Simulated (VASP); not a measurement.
# SnSe2 in VASP: settings compared

The runs below take SnSe2 through single point, relaxation of cell and atoms, with r2SCAN, PBEsol.

Everything below comes from runs of VASP 6.6.1. Logs are shortened: lines on timing, memory, paths and dates and some standing lists are left out, and cuts for length are marked.

## Step 1: The cell of the first run

The cell holds a slab with vacuum, 3 atoms: a = 3.760 Å, b = 3.760 Å, c = 30.532 Å, α = 90.00°, β = 90.00°, γ = 120.00°.

## Step 2: Single point, r2SCAN

File POSCAR:

```
SnSe2
1.0
    3.7599180831      0.0000000000      0.0000000000
   -1.8799590415      3.2561845761      0.0000000000
    0.0000000000      0.0000000000     30.5319178408
Sn Se
1 2
Direct
    0.3333333333      0.6666666667      0.2947734907
    0.6666666667      0.3333333333      0.3505999524
    0.6666666667      0.3333333333      0.2389470291
```

File INCAR.step1:

```
PREC = Accurate
ENCUT = 520
ISMEAR = -1
SIGMA = 0.02
LREAL = F
LASPH = T
NELM = 80
LDIPOL = T
IDIPOL = 3
DIPOL = 0.5 0.5 0.295
NBANDS = 20
GGA = PE
ALGO = Normal
EDIFF = 1E-4
LWAVE = T
LCHARG = F
```

File INCAR.step2:

```
PREC = Accurate
ENCUT = 520
EDIFF = 1E-7
ISMEAR = -1
SIGMA = 0.02
LREAL = F
LASPH = T
NELM = 80
ALGO = Normal
ISIF = 2
LWAVE = F
LCHARG = F
LDIPOL = T
IDIPOL = 3
DIPOL = 0.5 0.5 0.295
METAGGA = R2SCAN
LMIXTAU = T
NBANDS = 20
ISTART = 1
```

File KPOINTS:

```
Automatic mesh
0
Gamma
  12 12 1
```

Potentials or basis: VASP PAW PBE potentials, release 64 (Sn_d, Se).

Launch:

```bash
cat potpaw_PBE.64/Sn_d/POTCAR potpaw_PBE.64/Se/POTCAR > POTCAR
cp INCAR.step1 INCAR
mpirun -np 1 vasp_std > vasp.out
cp INCAR.step2 INCAR
mpirun -np 1 vasp_std > vasp.out
```

OUTCAR:

```text
PREC = Accurate
   ENCUT = 520
   EDIFF = 1E-7
   ISMEAR = -1
   LREAL = F
   LASPH = T
   NELM = 80
   ISIF = 2
   METAGGA = R2SCAN
   ISTART = 1

 ion  position               nearest neighbor table
   1  0.333  0.667  0.295-   3 2.76   3 2.76   3 2.76   2 2.76   2 2.76   2 2.76
   2  0.667  0.333  0.351-   1 2.76   1 2.76   1 2.76
   3  0.667  0.333  0.239-   1 2.76   1 2.76   1 2.76

  LATTYP: Found a hexagonal cell.
 ALAT       =     3.7599180831
 C/A-ratio  =     8.1203678288

  Lattice vectors:

 A1 = (   3.7599180831,   0.0000000000,   0.0000000000)
 A2 = (  -1.8799590415,   3.2561845761,   0.0000000000)
 A3 = (   0.0000000000,   0.0000000000,  30.5319178408)

Analysis of symmetry for initial positions (statically):
=====================================================================
 Subroutine PRICEL returns:
 Original cell was already a primitive cell.

 Routine SETGRP: Setting up the symmetry group for a
 hexagonal supercell.

 Subroutine GETGRP returns: Found 12 space group operations
 (whereof  6 operations were pure point group operations)
 out of a pool of 24 trial point group operations.

The static configuration has the point symmetry C_3v.
 The point group associated with its full space group is D_3h.

Analysis of symmetry for dynamics (positions and initial velocities):
=====================================================================
 Subroutine PRICEL returns:
 Original cell was already a primitive cell.

 Routine SETGRP: Setting up the symmetry group for a
 hexagonal supercell.

 Subroutine GETGRP returns: Found 12 space group operations
 (whereof  6 operations were pure point group operations)
 out of a pool of 24 trial point group operations.

The dynamic configuration has the point symmetry C_3v.
 The point group associated with its full space group is D_3h.

 Subroutine INISYM returns: Found 12 space group operations
 (whereof  6 operations are pure point group operations),
 and found     1 'primitive' translations

----------------------------------------------------------------------------------------

                                     Primitive cell

  volume of cell :     373.8019

  direct lattice vectors                    reciprocal lattice vectors
     3.759918083  0.000000000  0.000000000     0.265963241  0.153553949  0.000000000
    -1.879959042  3.256184576  0.000000000     0.000000000  0.307107898  0.000000000
     0.000000000  0.000000000 30.531917841     0.000000000  0.000000000  0.032752610

  length of vectors
     3.759918083  3.759918083 30.531917841     0.307107898  0.307107898  0.032752610

  position of ions in fractional coordinates (direct lattice)
     0.333333333  0.666666667  0.294773491
     0.666666667  0.333333333  0.350599952
     0.666666667  0.333333333  0.238947029

  ion indices of the primitive-cell ions
   primitive index   ion index
                 1           1
                 2           2
                 3           3

----------------------------------------------------------------------------------------

 KPOINTS: Automatic mesh

Automatic generation of k-mesh.
 Grid dimensions read from file:
 generate k-points for:   12   12    1

 Generating k-lattice:

  Cartesian coordinates                     Fractional coordinates (reciprocal lattice)
     0.022163603  0.012796162  0.000000000     0.083333333  0.000000000  0.000000000
     0.000000000  0.025592325  0.000000000     0.000000000  0.083333333  0.000000000
     0.000000000  0.000000000  0.032752610     0.000000000  0.000000000  1.000000000

  Length of vectors
     0.025592325  0.025592325  0.032752610

  Shift w.r.t. Gamma in fractional coordinates (k-lattice)
     0.000000000  0.000000000  0.000000000

 Subroutine IBZKPT returns following result:
 ===========================================

 Found     19 irreducible k-points:

 Following reciprocal coordinates:
            Coordinates               Weight
  0.000000  0.000000  0.000000      1.000000
  0.083333  0.000000  0.000000      6.000000
  0.166667  0.000000  0.000000      6.000000
  0.250000  0.000000  0.000000      6.000000
  0.333333  0.000000  0.000000      6.000000
  0.416667  0.000000  0.000000      6.000000
[... 11 lines left out ...]
  0.333333  0.250000  0.000000     12.000000
  0.333333  0.333333  0.000000      2.000000
   k-points           NKPTS =     19   k-points in BZ     NKDIM =     19   number of bands    NBANDS=     20
   number of dos      NEDOS =    301   number of ions     NIONS =      3
   total plane-waves  NPLWV = 188160
   dimension x,y,z NGX =    28 NGY =   28 NGZ =  240
   dimension x,y,z NGXF=    56 NGYF=   56 NGZF=  480
   ions per type =               1   2
   NGX,Y,Z   is equivalent  to a cutoff of  12.38, 12.38, 13.07 a.u.
   NGXF,Y,Z  is equivalent  to a cutoff of  24.76, 24.76, 26.14 a.u.
 SYSTEM =  unknown system
   PREC   = accura    normal or accurate (medium, high low for compatibility)
   ISTART =      1    job   : 0-new  1-cont  2-samecut
   ICHARG =      0    charge: 1-file 2-atom 10-const
   ISPIN  =      1    spin polarized calculation?
   LNONCOLLINEAR =      F non collinear calculations
   LSORBIT =      F    spin-orbit coupling
   LASPH  =      T    aspherical Exc in radial PAW
   ENCUT  =  520.0 eV  38.22 Ry    6.18 a.u.   6.99  6.99 56.77*2*pi/ulx,y,z
   NELM   =     80;   NELMIN=  2; NELMDL=  0     # of ELM steps
   EDIFF  = 0.1E-06   stopping-criterion for ELM
   LREAL  =      F    real-space projection
   EDIFFG = 0.1E-05   stopping-criterion for IOM
   NSW    =      0    number of steps for IOM
   IBRION =     -1    ionic relax: 0-MD 1-quasi-New 2-CG
   NFREE  =      0    steps in history (QN), initial steepest desc. (CG)
   ISIF   =      2    stress and relaxation
   ISYM   =      2    0-nonsym 1-usesym 2-fastsym
   POTIM  = 0.5000    time-step for ionic-motion
   TEBEG  =    0.0;   TEEND  =   0.0 temperature during run
   PSTRESS=    0.0 pullay stress
   NELECT =      26.0000    total number of electrons
   NUPDOWN=      -1.0000    fix difference up-down
   EMIN   =  10.00;   EMAX   =-10.00  energy-range for DOS
   EFERMI =   0.00;   METHOD = LEGACY
   ISMEAR =    -1;   SIGMA  =   0.02  broadening in eV -4-tet -1-fermi 0-gaus
   EFERMI_NEDOS =   21; number of points for ismear=-14 and -15
   IALGO  =     38    algorithm
   IMIX   =      4    mixing-type and parameters
     AMIX     =   0.40;   BMIX     =  1.00
     AMIX_MAG =   1.60;   BMIX_MAG =  1.00
  volume/ion in A,a.u.               =     124.60       840.85
  Fermi-wavevector in a.u.,A,eV,Ry     =   0.673264  1.272285  6.167311  0.453285
  Thomas-Fermi vector in A             =   1.749632
   LORBIT       =      0    0 simple, 1 ext, 2 COOP (PROOUT), +10 PAW based schemes
   METAGGA = R2SCAN    functional components
   LHFCALC =     F    Hartree Fock is set to
   AEXX    =    0.0000 exact exchange contribution
   IVDW    =     0    specifies the selected vdW correction
   LEPSILON=     F    determine dielectric tensor
   LRPA    =     F    only Hartree local field effects (RPA)
 non-spin polarized calculation
  energy-cutoff  :      520.00
  volume of cell :      373.80
 maximum number of plane-waves:     10121
 NGX is ok and might be reduce to    28
   NGX = 13   NGY = 13   NGZ =113

 dipolmoment           0.000000      0.000000      0.000001 electrons x Angstroem

 number of electron      26.0000002 magnetization

 dipolmoment           0.000000      0.000000     -0.000000 electrons x Angstroem

 Free energy of the ion-electron system (eV)
  ---------------------------------------------------
  ext. energy  EPLUGINS =         0.00000000
  ---------------------------------------------------
  free energy    TOTEN  =       -53.70111961 eV

  energy without entropy =      -53.70111197  energy(sigma->0) =      -53.70111579

 E-fermi :  -3.6526     XC(G=0):  -2.3288

 val. band max:       -3.7982052389   @ k =   0.0000   0.0000   0.0000
 cond. band min:      -3.5017913208   @ k =   0.5000   0.0000   0.0000
 fundamental gap:      0.2964139182
 Fermi energy:        -3.6525769990

 k-point     1 :       0.0000    0.0000    0.0000
  band No.  band energies     occupation
      1     -26.2795      2.00000
      2     -26.2794      2.00000
      3     -26.1895      2.00000
      4     -26.1895      2.00000
      5     -26.1802      2.00000
      6     -18.2695      2.00000
[... 12 lines left out ...]
     19       2.1892      0.00000
     20       2.2751      0.00000

 k-point     2 :       0.0833    0.0000    0.0000
  band No.  band energies     occupation
      1     -26.2806      2.00000
      2     -26.2757      2.00000
      3     -26.1933      2.00000
      4     -26.1901      2.00000
      5     -26.1781      2.00000
      6     -18.1987      2.00000
[... 12 lines left out ...]
     19       2.2835      0.00000
     20       2.3757      0.00000

 k-point     3 :       0.1667    0.0000    0.0000
  band No.  band energies     occupation
      1     -26.2838      2.00000
      2     -26.2652      2.00000
      3     -26.2035      2.00000
      4     -26.1919      2.00000
      5     -26.1722      2.00000
      6     -17.9934      2.00000
[... 12 lines left out ...]
     19       2.5405      0.00000
     20       2.6525      0.00000

 k-point     4 :       0.2500    0.0000    0.0000
  band No.  band energies     occupation
      1     -26.2887      2.00000
      2     -26.2508      2.00000
      3     -26.2173      2.00000
      4     -26.1944      2.00000
      5     -26.1638      2.00000
      6     -17.6785      2.00000
[... 314 lines left out ...]
 k-point    18 :       0.3333    0.2500    0.0000
  band No.  band energies     occupation
      1     -26.2758      2.00000
      2     -26.2393      2.00000
      3     -26.2391      2.00000
      4     -26.2104      2.00000
      5     -26.1464      2.00000
      6     -16.6921      2.00000
[... 12 lines left out ...]
     19       4.8397      0.00000
     20       5.5219      0.00000

 k-point    19 :       0.3333    0.3333    0.0000
  band No.  band energies     occupation
      1     -26.2696      2.00000
      2     -26.2437      2.00000
      3     -26.2385      2.00000
      4     -26.2131      2.00000
      5     -26.1461      2.00000
      6     -16.6241      2.00000
[... 12 lines left out ...]
     19       5.1355      0.00000
     20       5.1712      0.00000

------------------------ aborting loop because EDIFF is reached ----------------------------------------

 vacuum level on the upper side and lower side of the slab       (xc-potential included)        -0.001         0.000

  FORCE on cell =-STRESS in cart. coord.  units (eV):
  Direction    XX          YY          ZZ          XY          YZ          ZX
  --------------------------------------------------------------------------------------
  -------------------------------------------------------------------------------------
  Total        0.0195539      0.0195539      0.0287108      0.0000000     -0.0000000     -0.0000000
  in kB        0.0838113      0.0838113      0.1230592      0.0000000     -0.0000000     -0.0000000
  external PRESSURE =       0.0968939 kB  Pullay stress =       0.0000000 kB

 VOLUME and BASIS-vectors are now :
 -----------------------------------------------------------------------------
  energy-cutoff  :      520.00
  volume of cell :      373.80
      direct lattice vectors                 reciprocal lattice vectors
     3.759918083  0.000000000  0.000000000     0.265963241  0.153553949  0.000000000
    -1.879959042  3.256184576  0.000000000     0.000000000  0.307107898  0.000000000
     0.000000000  0.000000000 30.531917841     0.000000000  0.000000000  0.032752610

 POSITION                                       TOTAL-FORCE (eV/Angst)
 -----------------------------------------------------------------------------------
     -0.00000      2.17079      9.00000        -0.000000      0.000000      0.000000
      1.87996      1.08539     10.70449         0.000000      0.000000      0.013214
      1.87996      1.08539      7.29551         0.000000     -0.000000     -0.013214
 -----------------------------------------------------------------------------------
    total drift:                                0.000006     -0.000003      0.000001

  FREE ENERGIE OF THE ION-ELECTRON SYSTEM (eV)
  ---------------------------------------------------
  free  energy   TOTEN  =       -53.7011196056 eV

  energy  without entropy=      -53.7011119704  energy(sigma->0) =      -53.70111579

 vacuum level on the upper side and lower side of the slab         2.120         2.121
```

It took 19 min on 1 thread of AMD EPYC 7R13, shared host; peak memory 0.57 GiB.

Results:

```yaml
Free_energy: -53.7011 eV
Largest_force: 0.013 eV/Å
Band_gap_on_the_k_mesh: 0.30 eV (least direct gap 0.81 eV)
```

Forces on the atoms (eV/Å):
```
Sn   0.000  0.000  0.000
Se   0.000  0.000  0.013
Se   0.000  0.000 -0.013
```

Caveat: semilocal functionals underestimate gaps, and a narrow one can read as zero; the PAW data sets were made with another functional, which shifts forces and pressure a little; spin-orbit coupling is left out, which moves the levels of the heavy elements.

## Step 3: Relaxation of cell and atoms, PBEsol

This run uses another cell than the first one.

File INCAR:

```
SYSTEM = SnSe2
  ALGO = Normal
  DIPOL = 0.5 0.5 0.295
  EDIFF = 1E-6
  EDIFFG = -0.005
  ENCUT = 600
  GGA = PS
  IBRION = 2
  IDIPOL = 3
  ISIF = 3
  ISMEAR = -1
  LASPH = .True.
  LCHARG = .False.
  LDIPOL = .True.
  LREAL = .False.
  LWAVE = .False.
  NELM = 100
  NSW = 80
  PREC = Accurate
  SIGMA = 0.02
```

File KPOINTS:

```
k-points
0
Gamma
  12 12 1
  0 0 0
```

File POSCAR:

```
SnSe2
1.0
    3.7944583551      0.0000000000      0.0000000000
   -1.8972291775      3.2860973291      0.0000000000
    0.0000000000      0.0000000000     30.5319178408
Sn Se
1 2
Direct
    0.3333333333      0.6666666667      0.2947734907
    0.6666666667      0.3333333333      0.3512628578
    0.6666666667      0.3333333333      0.2382841237
```

Potentials or basis: VASP PAW PBE potentials, release 64 (Sn_d, Se).

Launch:

```bash
cat potpaw_PBE.64/Sn_d/POTCAR potpaw_PBE.64/Se/POTCAR > POTCAR
mpirun -np 1 vasp_std > vasp.out
```

Run time: 16 min. Hardware: 1 thread of AMD EPYC 7R13, shared host; peak memory 0.65 GiB.

It converged, with:

| Quantity | Value |
| --- | --- |
| Free energy | -12.1224 eV |
| Relaxed cell | a = 3.731 Å, b = 3.731 Å, c = 30.387 Å, α = 90.00°, β = 90.00°, γ = 120.00° |
| Space group after relaxing (to 0.1 Å) | P-6m2 (No. 187) |
| Energy gained by relaxing | 8.4 meV/atom |
| Ionic steps | 5 |
| Band gap on the k mesh | zero (bands 13 and 14 overlap by 0.05 eV) |

Step by step:
```csv
step,energy change (eV),largest force (eV/Å),pressure (GPa),volume (Å³)
1,0.0000,0.2392,-0.48,380.70
2,-0.0163,0.3080,0.30,360.10
3,-0.0237,0.1019,0.00,367.21
4,-0.0252,0.0114,0.00,366.26
5,-0.0252,0.0011,0.00,366.37
```

Final structure:
```yaml
crystal:
  lattice:
    - [3.73124, 0.00000, 0.00000]
    - [-1.86562, 3.23135, 0.00000]
    - [0.00000, 0.00000, 30.38662]
  atoms:
    - { symbol: Sn, position: [0.33333, 0.66667, 0.29477] }
    - { symbol: Se, position: [0.66667, 0.33333, 0.35114] }
    - { symbol: Se, position: [0.66667, 0.33333, 0.23841] }
```

Levels at points of the mesh, in eV from the Fermi level:
```tsv
k point	band 11	band 12	band 13	band 14	band 15	band 16
(0.00, 0.00, 0.00)	-0.81	0.02	0.02	0.57	3.62	4.15
(0.50, 0.00, 0.00)	-2.38	-0.74	-0.57	-0.03	2.17	3.90
```

Caveat: the relaxation moved the vacuum too, so the length across it says nothing of the material; the PAW data sets were made with another functional, which shifts forces and pressure a little; spin-orbit coupling is left out, which moves the levels of the heavy elements.

The gap in the log of VASP goes by the Fermi energy; the results here count the filled bands.